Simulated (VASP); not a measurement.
Here is a VASP 6.6.1 calculation.

Contents of INCAR:

```
SYSTEM = Be2Se3
ALGO     = Normal         ! electronic algorithm
EDIFF    = 1E-6           ! SCF threshold, eV
ENCUT    = 600            ! plane-wave cutoff, eV
GGA      = PE             ! functional
GGA_COMPAT= .False.      
ISIF     = 2              ! what is computed and relaxed
ISMEAR   = 0              ! smearing method
LASPH    = .True.         ! aspherical terms in the spheres
LCHARG   = .False.        ! write CHGCAR
LREAL    = .False.        ! projectors in reciprocal space
LWAVE    = .False.        ! write WAVECAR
NBANDS   = 19             ! bands
NELM     = 120            ! most SCF steps
PREC     = Accurate       ! precision mode
SIGMA    = 0.2            ! smearing width, eV
```

File KPOINTS:

```
k-points
0
Gamma
  5 5 5
  0 0 0
```

POSCAR

```
Be2Se3
1.0
    1.7590375133      1.0155807818      8.3297886280
   -1.7590375133      1.0155807818      8.3297886280
    0.0000000000     -2.0311615637      8.3297886280
Be Se
2 3
Direct
    0.4029730490      0.4029730490      0.4029730490
    0.5970269510      0.5970269510      0.5970269510
    0.0000000000      0.0000000000      0.0000000000
    0.2267970035      0.2267970035      0.2267970035
    0.7732029965      0.7732029965      0.7732029965
```

Potentials or basis: VASP PAW PBE potentials, release 64 (Be, Se).

Run with:

```sh
$ cat potpaw_PBE.64/Be/POTCAR potpaw_PBE.64/Se/POTCAR > POTCAR
$ mpirun -np 1 vasp_std > vasp.out
```

Task: Estimate the largest force.

Result: 0.044 eV/Å.

Task: Estimate the band gap on the k mesh.

Result: Zero (bands 11 and 12 overlap by 0.85 eV).

Task: What does it give for the pressure?

Result: 0.4 GPa.

Forces on the atoms (eV/Å):
```
Be   0.000  0.000  0.021
Be   0.000  0.000 -0.021
Se   0.000  0.000  0.000
Se   0.000  0.000 -0.044
Se   0.000  0.000  0.044
```

Caveat: the k points lie up to 0.42 Å⁻¹ apart, too coarse for converged energies and pressures of a metal.

Run time: the PBE single point behind this (5 atoms in its input) took 5.3 min of wall time on one MPI rank of Intel Xeon 8481C. The host was shared with other jobs, which can slow a run.
